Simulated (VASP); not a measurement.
# HfSeS: single point with PBE+D3(BJ)

HfSeS, a slab with vacuum:

```xyz
3
Lattice="3.8225 0.0000 0.0000 -1.9112 3.3104 0.0000 0.0000 0.0000 32.0000" Properties=species:S:1:pos:R:3 pbc="T T T"
Hf    0.0000    0.0000   16.0820
S     0.0000    2.2069   17.4103
Se    1.9112    1.1035   14.5077
```

This cell differs from its parent crystal: biaxial strain +0.040, then relaxed in part.

```
Program                : VASP 6.6.1
Task                   : single point
Functional             : PBE
Dispersion             : D3(BJ)
Potentials or basis    : VASP PAW PBE potentials, release 64 (Hf_pv, S, Se)
Cutoff                 : 400 eV
k mesh                 : 9 × 9 × 1
Occupations            : gaussian, width 0.02 eV
Spin                   : no spin polarisation
Dipole correction      : yes
Further INCAR settings : ALGO = Normal; EDIFF = 1e-06; NBANDS = 18; NELMDL = -8
```

```
Largest force              : 0.052 eV/Å
Band gap on the k mesh     : 1.22 eV (least direct gap 1.71 eV)
Dispersion energy per atom : -0.225 eV
```

Forces in eV/Å, atoms in the order of the input:
```
Hf   0.000  0.000  0.001
S    0.000  0.000 -0.052
Se   0.000  0.000  0.051
```

Levels at points of the mesh, in eV from the valence-band top:
```csv
k point,band 9,band 10,band 11,band 12,band 13,band 14
"(0.00, 0.00, 0.00)",-0.80,0.00,0.00,1.71,1.71,2.45
```

Wall time 2.7 min on 1 thread of Intel Xeon 8481C, on a shared host, peak memory 0.44 GiB.

Caveat: the cell differs from its parent crystal (biaxial strain +0.040, then relaxed in part); spin-orbit coupling is left out, which moves the levels of the heavy elements.
